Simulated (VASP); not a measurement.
# TiS2 in VASP: relaxation of the atoms with PBE+D3(BJ)

Aim: the relaxation of the atoms of TiS2 with PBE+D3(BJ).

All numbers are computed with VASP 6.6.1; they aren't measurements. Logs are shortened: lines on timing, memory, paths and dates and some standing lists are left out, and cuts for length are marked.

### 1 The cell of the first run

The cell holds a slab with vacuum, 3 atoms: a = 3.367 Å, b = 3.367 Å, c = 20.865 Å, α = 90.00°, β = 90.00°, γ = 120.00°.

### 2 Relaxation of the atoms, PBE+D3(BJ)

The input, INCAR:

```
ALGO     = Normal         # electronic algorithm
DIPOL    = 0.5 0.5 0.500
EDIFF    = 1E-7           # SCF threshold, eV
EDIFFG   = -0.04          # ionic threshold
ENCUT    = 450            # plane-wave cutoff, eV
GGA      = PE             # functional
GGA_COMPAT= F            
IBRION   = 2              # ionic algorithm
IDIPOL   = 3            
ISIF     = 2              # what is computed and relaxed
ISMEAR   = 0              # smearing method
IVDW     = 12             # dispersion correction
LASPH    = T              # aspherical terms in the spheres
LCHARG   = F              # write CHGCAR
LDIPOL   = T            
LREAL    = F              # projectors in reciprocal space
LWAVE    = F              # write WAVECAR
NELM     = 120            # most SCF steps
NELMDL   = -8           
NELMIN   = 4            
NSW      = 60             # ionic steps
PREC     = Accurate       # precision mode
SIGMA    = 0.05           # smearing width, eV
```

The input, KPOINTS:

```
k-points
0
Gamma
  9 9 1
```

The input, POSCAR:

```
TiS2
1.0
    3.3674503151      0.0000000028      0.0000000000
   -1.6837251600      2.9162975174      0.0000000000
    0.0000000000      0.0000000000     20.8651132441
S Ti
2 1
Direct
    0.6666666667      0.3333333333      0.4313420155
    0.3333333333      0.6666666667      0.5686579845
    0.0000000000      0.0000000000      0.4999999998
```

Potentials or basis: VASP PAW PBE potentials, release 64 (S, Ti_sv).

Started as:

```bash
> cat potpaw_PBE.64/S/POTCAR potpaw_PBE.64/Ti_sv/POTCAR > POTCAR
> mpirun -np 1 vasp_std > vasp.out
```

OUTCAR:

```text
EDIFF = 1E-7
   EDIFFG = -0.04
   ENCUT = 450
   GGA = PE
   IBRION = 2
   ISIF = 2
   ISMEAR = 0
   IVDW = 12
   LASPH = T
   LREAL = F
   NELM = 120
   NELMDL = -8
   NELMIN = 4
   NSW = 60
   PREC = Accurate
 IVDW          = 12

 ion  position               nearest neighbor table
   1  0.667  0.333  0.431-   3 2.41   3 2.41   3 2.41
   2  0.333  0.667  0.569-   3 2.41   3 2.41   3 2.41
   3  0.000  0.000  0.500-   1 2.41   1 2.41   1 2.41   2 2.41   2 2.41   2 2.41

  LATTYP: Found a hexagonal cell.
 ALAT       =     3.3674503151
 C/A-ratio  =     6.1961161388

  Lattice vectors:

 A1 = (   3.3674503151,   0.0000000028,   0.0000000000)
 A2 = (  -1.6837251600,   2.9162975174,   0.0000000000)
 A3 = (   0.0000000000,   0.0000000000,  20.8651132441)

Analysis of symmetry for initial positions (statically):
=====================================================================
 Subroutine PRICEL returns:
 Original cell was already a primitive cell.

 Routine SETGRP: Setting up the symmetry group for a
 hexagonal supercell.

 Subroutine GETGRP returns: Found 12 space group operations
 (whereof 12 operations were pure point group operations)
 out of a pool of 24 trial point group operations.

The static configuration has the point symmetry D_3d.

Analysis of symmetry for dynamics (positions and initial velocities):
=====================================================================
 Subroutine PRICEL returns:
 Original cell was already a primitive cell.

 Routine SETGRP: Setting up the symmetry group for a
 hexagonal supercell.

 Subroutine GETGRP returns: Found 12 space group operations
 (whereof 12 operations were pure point group operations)
 out of a pool of 24 trial point group operations.

The dynamic configuration has the point symmetry D_3d.

 Subroutine INISYM returns: Found 12 space group operations
 (whereof 12 operations are pure point group operations),
 and found     1 'primitive' translations

----------------------------------------------------------------------------------------

                                     Primitive cell

  volume of cell :     204.9056

  direct lattice vectors                    reciprocal lattice vectors
     3.367450315  0.000000003  0.000000000     0.296960580  0.171450271  0.000000000
    -1.683725160  2.916297517  0.000000000    -0.000000000  0.342900542  0.000000000
     0.000000000  0.000000000 20.865113244     0.000000000  0.000000000  0.047926891
[... 82 lines left out ...]
   TEBEG  =    0.0;   TEEND  =   0.0 temperature during run
   PSTRESS=    0.0 pullay stress
   NELECT =      24.0000    total number of electrons
   NUPDOWN=      -1.0000    fix difference up-down
   EMIN   =  10.00;   EMAX   =-10.00  energy-range for DOS
   EFERMI =   0.00;   METHOD = LEGACY
   ISMEAR =     0;   SIGMA  =   0.05  broadening in eV -4-tet -1-fermi 0-gaus
   EFERMI_NEDOS =   21; number of points for ismear=-14 and -15
   IALGO  =     38    algorithm
   IMIX   =      4    mixing-type and parameters
     AMIX     =   0.40;   BMIX     =  1.00
     AMIX_MAG =   1.60;   BMIX_MAG =  1.00
  volume/ion in A,a.u.               =      68.30       460.92
  Fermi-wavevector in a.u.,A,eV,Ry     =   0.800990  1.513652  8.729303  0.641586
  Thomas-Fermi vector in A             =   1.908392
   LORBIT       =      0    0 simple, 1 ext, 2 COOP (PROOUT), +10 PAW based schemes
   GGA     = PE    functional components
   LHFCALC =     F    Hartree Fock is set to
   AEXX    =    0.0000 exact exchange contribution
   IVDW    =    12    specifies the selected vdW correction
   LEPSILON=     F    determine dielectric tensor
   LRPA    =     F    only Hartree local field effects (RPA)
 conjugate gradient relaxation of ions
 non-spin polarized calculation
 Gauss-broadening in eV      SIGMA  =   0.05
  energy-cutoff  :      450.00
  volume of cell :      204.91
 maximum number of plane-waves:      4460
 NGX is ok and might be reduce to    24

 dipolmoment           0.000000      0.000000     -0.000000 electrons x Angstroem

 number of electron      24.0000011 magnetization

 dipolmoment           0.000000      0.000000      0.000000 electrons x Angstroem

 Free energy of the ion-electron system (eV)
  ---------------------------------------------------
  ext. energy  EPLUGINS =         0.00000000
  ---------------------------------------------------
  free energy    TOTEN  =       -19.94102826 eV

  energy without entropy =      -19.93903888  energy(sigma->0) =      -19.94003357

 E-fermi :  -2.5783     XC(G=0):  -3.2870

 val. band max:       -3.1031556933   @ k =   0.1111   0.0000   0.0000
 cond. band min:      -2.5621937517   @ k =   0.4444   0.0000   0.0000
 fundamental gap:      0.5409619417
 Fermi energy:        -2.5782634154

 k-point     1 :       0.0000    0.0000    0.0000
  band No.  band energies     occupation
      1     -60.2248      2.00000
      2     -36.4566      2.00000
      3     -36.4035      2.00000
      4     -36.4035      2.00000
      5     -16.2467      2.00000
      6     -15.0408      2.00000
[... 205 lines left out ...]
      3     -36.5045      2.00000
      4     -36.4235      2.00000
      5     -14.4656      2.00000
      6     -14.4656      2.00000
[... 8 lines left out ...]
     15      -0.9333      0.00000
     16       0.7041      0.00000

------------------------ aborting loop because EDIFF is reached ----------------------------------------

 vacuum level on the upper side and lower side of the slab       (xc-potential included)        -0.080        -0.080

 Edisp (eV)   -0.83423

 E8    (eV) :    -0.3627

  FORCE on cell =-STRESS in cart. coord.  units (eV):
  Direction    XX          YY          ZZ          XY          YZ          ZX
  --------------------------------------------------------------------------------------
  -------------------------------------------------------------------------------------
  Total      -0.09187    -0.09187     0.04145     0.00000     0.00000    -0.00000
  in kB      -0.71831    -0.71831     0.32412     0.00000     0.00000    -0.00000
  external pressure =       -0.37 kB  Pullay stress =        0.00 kB

 VOLUME and BASIS-vectors are now :
 -----------------------------------------------------------------------------
  energy-cutoff  :      450.00
  volume of cell :      204.91
      direct lattice vectors                 reciprocal lattice vectors
     3.367450315  0.000000003  0.000000000     0.296960580  0.171450271  0.000000000
    -1.683725160  2.916297517  0.000000000    -0.000000000  0.342900542  0.000000000
     0.000000000  0.000000000 20.865113244     0.000000000  0.000000000  0.047926891

 POSITION                                       TOTAL-FORCE (eV/Angst)
 -----------------------------------------------------------------------------------
      1.68373      0.97210      9.00000         0.000000     -0.000000     -0.035361
     -0.00000      1.94420     11.86511        -0.000000      0.000000      0.035361
      0.00000      0.00000     10.43256        -0.000000      0.000000      0.000000
 -----------------------------------------------------------------------------------
    total drift:                               -0.000000      0.000000      0.000012

  FREE ENERGIE OF THE ION-ELECTRON SYSTEM (eV)
  ---------------------------------------------------
  free  energy   TOTEN  =       -20.7752615888 eV

  energy  without entropy=      -20.7732722090  energy(sigma->0) =      -20.77426690

 reached required accuracy - stopping structural energy minimisation

 vacuum level on the upper side and lower side of the slab         3.060         3.060
```

It took 97 s on 1 thread of Oxide Virtual Turin-like, shared host; peak memory 0.24 GiB.

Results:

```yaml
Free_energy: -20.7753 eV
Largest_force_after_relaxing: 0.035 eV/Å
Band_gap_on_the_k_mesh: zero (bands 12 and 13 overlap by 0.05 eV)
Dispersion_energy_per_atom: -0.278 eV
```

Forces in eV/Å, atoms in the order of the input:
```
S    0.000  0.000 -0.035
S    0.000  0.000  0.035
Ti   0.000  0.000  0.000
```

Final structure:
```xyz
3
Lattice="3.3675 0.0000 0.0000 -1.6837 2.9163 0.0000 0.0000 0.0000 20.8651" Properties=species:S:1:pos:R:3 pbc="T T T"
S     1.6837    0.9721    9.0000
S     0.0000    1.9442   11.8651
Ti    0.0000    0.0000   10.4326
```

Levels at points of the mesh, in eV from the Fermi level:
```tsv
k point	band 10	band 11	band 12	band 13	band 14	band 15
(0.00, 0.00, 0.00)	-1.55	0.07	0.07	0.47	0.47	1.03
```

Caveat: the relaxation stopped at its first step, so nothing moved.

The gap in the log of VASP goes by the Fermi energy; the results here count the filled bands.